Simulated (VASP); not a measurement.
In4O5, 9 atoms in the cell. The typed cell holds 9 atoms: a = 5.782 Å, b = 5.782 Å, c = 5.782 Å, α = 56.65°, β = 56.65°, γ = 56.65°. 

```yaml
Program: VASP 6.6.1
Task: single point
Functional: HSE06
Potentials_or_basis: VASP PAW PBE potentials, release 64 (In_d, O)
Cutoff: 520 eV
k_mesh: 1 × 1 × 1
Occupations: gaussian, width 0.01 eV
Spin: no spin polarisation
Dipole_correction: no
Grid_for_exact_exchange_PRECFOCK: Fast
Charge: 2
Further_INCAR_settings: ALGO = Normal; EDIFF = 1e-06; NBANDS = 51; NELECT = 80.0
Share_of_exact_exchange: 0.25
Screening_parameter: 0.2079 1/Å
```

Potentials or basis: VASP PAW PBE potentials, release 64 (In_d, O).

Run with:

```sh
$ cat potpaw_PBE.64/In_d/POTCAR potpaw_PBE.64/O/POTCAR > POTCAR
$ cp INCAR.step1 INCAR
$ mpirun -np 1 vasp_gam > vasp.out
$ cp INCAR.step2 INCAR
$ mpirun -np 1 vasp_gam > vasp.out
```

Hardware: 1 thread of Intel(R) Xeon(R) Processor (Emerald Rapids), on a shared host.

Task: Estimate the wall time of this run.

Result: Run time: 2.5 min on 1 thread of Intel(R) Xeon(R) Processor (Emerald Rapids) (shared host), peak memory 0.42 GiB. Counts: k points 1.
